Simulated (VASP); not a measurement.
# C (P-1) in VASP: notebook, part 2 of 2

VASP 6.6.1.

## (4) Single point, PBEsol (the part above a cut slid along it)

Input file INCAR:

```
PREC = Accurate
ENCUT = 520
EDIFF = 1E-6
ISMEAR = 0
SIGMA = 0.05
LREAL = F
LASPH = T
NELM = 60
ALGO = Normal
ISIF = 2
LWAVE = F
LCHARG = F
GGA = PS
NBANDS = 21
```

Input file KPOINTS:

```
Automatic mesh
0
Gamma
  12 12 3
```

Input file POSCAR:

```
C
1.0
    0.0000000000      2.4588631543      0.0000000000
   -2.1294220588      1.2294315772      0.0088643343
   -1.7007584848      2.6637684172     10.8868655405
C
6
Direct
    0.3888692843      0.8610849884      0.1666968199
    0.2777581732     -0.3611372339      0.8333634866
   -0.1666862713      0.2499738772      0.5000301532
    0.1666640491     -0.4166683217      0.5000031801
    0.7222196046      0.1944427894      0.1666698468
   -0.3888915065     -0.0277794328      0.8333365134
```

Potentials or basis: VASP PAW PBE potentials, release 64 (C).

On the command line:

```sh
$ cat potpaw_PBE.64/C/POTCAR > POTCAR
$ mpirun -np 1 vasp_std > vasp.out
```

OUTCAR:

```text
PREC = Accurate
   ENCUT = 520
   EDIFF = 1E-6
   ISMEAR = 0
   LREAL = F
   LASPH = T
   NELM = 60
   ISIF = 2
   GGA = PS

 ion  position               nearest neighbor table
   1  0.389  0.861  0.167-   5 1.42   5 1.42   5 1.42
   2  0.278  0.639  0.833-   6 1.42   6 1.42   6 1.42
   3  0.833  0.250  0.500-   4 1.42   4 1.42   4 1.42
   4  0.167  0.583  0.500-   3 1.42   3 1.42   3 1.42
   5  0.722  0.194  0.167-   1 1.42   1 1.42   1 1.42
   6  0.611  0.972  0.833-   2 1.42   2 1.42   2 1.42

  LATTYP: Found a triclinic cell.
 ALAT       =     2.4588631543
 B/A-ratio  =     1.0000008991
 C/A-ratio  =     4.4469928816
 COS(alpha) =     0.0164842681
 COS(beta)  =     0.0936962747
 COS(gamma) =     0.4999995504

  Lattice vectors:

 A1 = (   0.0000000000,   2.4588631543,   0.0000000000)
 A2 = (   2.1294220588,   1.2294315771,  -0.0088643343)
 A3 = (  -0.4286635740,   1.0245263143, -10.8780012062)

Analysis of symmetry for initial positions (statically):
=====================================================================
[... 185 lines left out ...]
 cond. band min:       4.0459551900   @ k =  -0.3333   0.3333  -0.0000
 fundamental gap:      0.1176080417
 Fermi energy:         3.9877338935

 k-point     1 :       0.0000    0.0000    0.0000
  band No.  band energies     occupation
      1     -15.6296      2.00000
      2     -15.5078      2.00000
      3     -15.5076      2.00000
      4      -4.0477      2.00000
      5      -4.0475      2.00000
      6      -3.0126      2.00000
[... 565 lines left out ...]
     20      14.0869      0.00000
     21      14.3308      0.00000

 [... further k-points ...]

------------------------ aborting loop because EDIFF is reached ----------------------------------------

  FORCE on cell =-STRESS in cart. coord.  units (eV):
  Direction    XX          YY          ZZ          XY          YZ          ZX
  --------------------------------------------------------------------------------------
  -------------------------------------------------------------------------------------
  Total        0.3810033      0.3607932     -0.0546079      0.0094188      0.0165978      0.0059897
  in kB       10.7157581     10.1473456     -1.5358535      0.2649035      0.4668152      0.1684622
  external PRESSURE =       6.4424168 kB  Pullay stress =       0.0000000 kB

 VOLUME and BASIS-vectors are now :
 -----------------------------------------------------------------------------
  energy-cutoff  :      520.00
  volume of cell :       56.97
      direct lattice vectors                 reciprocal lattice vectors
     0.000000000  2.458863154  0.000000000     0.234543790  0.406692011 -0.062867589
    -2.129422059  1.229431577  0.008864334    -0.469916584  0.000000000 -0.073410902
    -1.700758485  2.663768417 10.886865541     0.000382617  0.000000000  0.091913576

 POSITION                                       TOTAL-FORCE (eV/Angst)
 -----------------------------------------------------------------------------------
     -2.11712      2.45886      1.82244         0.001910     -0.000169      0.003391
     -2.77776      3.68829      9.07838        -0.000277     -0.001946     -0.001473
     -1.38273      3.68829      5.44598        -0.000811     -0.001037      0.008529
     -2.09254      2.45886      5.44864         0.000811      0.001037     -0.008529
     -0.69752      2.45886      1.81624         0.000277      0.001946      0.001473
     -3.48757      4.91773      9.08104        -0.001910      0.000169     -0.003391
 -----------------------------------------------------------------------------------
    total drift:                               -0.000000      0.000000     -0.000000

  FREE ENERGIE OF THE ION-ELECTRON SYSTEM (eV)
  ---------------------------------------------------
  free  energy   TOTEN  =       -57.8601389156 eV

  energy  without entropy=      -57.8599718622  energy(sigma->0) =      -57.86005539
```

OSZICAR:

```text
N       E                     dE             d eps       ncg     rms          rms(c)
DAV:   1     0.719478208998E+02    0.71948E+02   -0.12360E+04  9156   0.105E+03
DAV:   2    -0.558881255637E+02   -0.12784E+03   -0.12188E+03 12162   0.222E+02
DAV:   3    -0.614503497711E+02   -0.55622E+01   -0.55345E+01 11346   0.444E+01
DAV:   4    -0.615182302709E+02   -0.67880E-01   -0.67833E-01 13083   0.564E+00
DAV:   5    -0.615192022839E+02   -0.97201E-03   -0.97188E-03 12592   0.615E-01    0.111E+01
DAV:   6    -0.587441074322E+02    0.27751E+01   -0.21863E+00 10503   0.796E+00    0.646E+00
DAV:   7    -0.578527597738E+02    0.89135E+00   -0.27007E+00 10131   0.896E+00    0.163E+00
DAV:   8    -0.578611281957E+02   -0.83684E-02   -0.11812E-01 10196   0.184E+00    0.286E-01
DAV:   9    -0.578597445604E+02    0.13836E-02   -0.32157E-03 12403   0.331E-01    0.116E-01
DAV:  10    -0.578601378951E+02   -0.39333E-03   -0.11962E-03 10201   0.184E-01    0.859E-02
DAV:  11    -0.578601363205E+02    0.15746E-05   -0.43986E-05 11725   0.387E-02    0.138E-02
DAV:  12    -0.578601385920E+02   -0.22715E-05   -0.25689E-06  9404   0.100E-02    0.181E-03
DAV:  13    -0.578601389156E+02   -0.32360E-06   -0.46846E-07  9024   0.463E-03
   1 F= -.57860139E+02 E0= -.57860055E+02  d E =-.167053E-03
```

Run time: 2.1 min. Hardware: 1 thread of AMD EPYC 9R45 (Zen 5), shared host; peak memory 0.26 GiB.

What came out:

| Item | Value |
| --- | --- |
| Free energy | -57.8601 eV |
| Pressure | 0.6 GPa |
| Largest force | 0.009 eV/Å |

Forces in eV/Å, atoms in the order of the input:
```
C    0.002  0.000  0.003
C    0.000 -0.002 -0.001
C   -0.001 -0.001  0.009
C    0.001  0.001 -0.009
C    0.000  0.002  0.001
C   -0.002  0.000 -0.003
```

Stress tensor (GPa, compression positive):
```
 1.07  0.03  0.02
 0.03  1.01  0.05
 0.02  0.05 -0.15
```

Caveat: the cell differs from its parent crystal (the part above a cut slid along it); this functional lacks dispersion, which binds layers or chains, so the pressure and a relaxed spacing across them are unreliable; the PAW data sets were made with another functional, which shifts forces and pressure a little.

## (5) The runs side by side

| cell | pressure (GPa) | largest force (eV/Å) |
| --- | --- | --- |
| a = 2.459, b = 2.459, c = 11.158 Å, angles 78.5, 79.4, 60.0°, 6 atoms | 0.6 | 0.01 |
| a = 2.459, b = 2.459, c = 11.159 Å, angles 79.5, 78.3, 60.0°, 6 atoms | 0.6 | 0.01 |
| a = 2.459, b = 2.459, c = 11.336 Å, angles 75.5, 76.4, 60.0°, 6 atoms | 0.6 | 0.01 |

Alike in all rows: task single point; level PBEsol; potentials or basis VASP PAW PBE potentials, release 64 (C); no spin polarisation; k mesh 12 × 12 × 3; cutoff (eV) 520; smearing gaussian 0.05 eV.

Caveats: this functional lacks dispersion, which binds layers or chains, so the pressure and a relaxed spacing across them are unreliable; the PAW data sets were made with another functional, which shifts forces and pressure a little.

Total energies depend on the potentials used, so only differences within one code and one set of settings carry meaning.
